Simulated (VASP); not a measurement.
Crystal: Nd2ScCl2.

```
Nd Sc Cl
1.0
     4.97975    0.00000    0.00000
     0.00000    4.97975    0.00000
     0.00000    0.00000    6.44026
Nd Sc Cl
2 1 2
Cartesian
  0.0000 2.4899 0.0000
  2.4899 0.0000 0.0000
  2.4899 2.4899 0.0000
  2.4899 2.4899 4.3309
  2.4899 2.4899 2.1093
```

The cell was generated, and may not be a known phase.

* Program: VASP 6.6.1
* Task: relaxation of cell and atoms
* Functional: PBE
* Potentials or basis: VASP PAW PBE potentials, release 64 (Nd_3, Sc_sv, Cl), 4f in core
* Cutoff: 500 eV
* k mesh: 4 × 4 × 4
* Occupations: gaussian, width 0.1 eV
* Spin: no spin polarisation

At the start: pressure 21.8 GPa; volume 31.94 Å³/atom.

Q: Where does the relaxation end?

A: Over 19 steps the energy falls by 1188.4 meV/atom and the volume is 60.65 Å³/atom (+89.9 %); space group P4/mmm (No. 123, to 0.1 Å) before and after.

The path:
```
step  energy change (eV)  largest force (eV/Å)  pressure (GPa)  volume (Å³)
   1              0.0000                0.4466           21.79       159.71
   2             -4.3192                2.1578           -0.61       278.25
   3             -4.6490                1.9928            2.16       230.92
   4             -4.6661                2.0296            1.60       237.32
   5             -5.5208                1.4439            0.59       263.08
   6             -5.1537                1.8601           -0.01       330.74
   7             -5.8398                0.6069           -0.19       288.25
   8             -5.8416                0.5289           -0.22       289.99
   9             -5.8780                0.2388            0.07       287.61
  10             -5.8934                0.1111            0.46       284.78
  11             -5.9148                0.0420            0.32       287.51
  12             -5.9214                0.2647            0.15       291.62
  13             -5.9225                0.2053            0.19       290.52
  14             -5.9302                0.1692            0.10       293.97
  15             -5.9391                0.0802           -0.09       302.92
  16             -5.9391                0.0732           -0.11       303.70
  17             -5.9408                0.0011           -0.02       303.28
  18             -5.9411                0.0425            0.04       303.02
  19             -5.9422                0.0015            0.04       303.25
```

Final structure:
```cif
data_structure
_symmetry_space_group_name_H-M 'P 1'
_symmetry_Int_Tables_number 1
_cell_length_a 5.9558
_cell_length_b 5.9558
_cell_length_c 8.5491
_cell_angle_alpha 90.000
_cell_angle_beta 90.000
_cell_angle_gamma 90.000
_cell_volume 303.25
loop_
_atom_site_label
_atom_site_type_symbol
_atom_site_fract_x
_atom_site_fract_y
_atom_site_fract_z
_atom_site_occupancy
Nd1 Nd 0.00000 0.50000 0.00000 1
Nd2 Nd 0.50000 0.00000 0.00000 1
Sc1 Sc 0.50000 0.50000 0.00000 1
Cl1 Cl 0.50000 0.50000 0.72060 1
Cl2 Cl 0.50000 0.50000 0.27940 1
```

Caveat: the volume moved by over 15 % at a fixed basis, so the end points are rough; this functional lacks dispersion, which binds layers or chains, so the pressure and a relaxed spacing across them are unreliable; the run has no spin polarisation.

Time and hardware: the PBE cell relaxation behind this (5 atoms in its input) needed 9.6 min (wall time) on one MPI rank of Intel Xeon 6975P-C (Granite Rapids). Command: `mpirun -np 1 vasp_std > vasp.out`. The host was shared, so the time is rough.
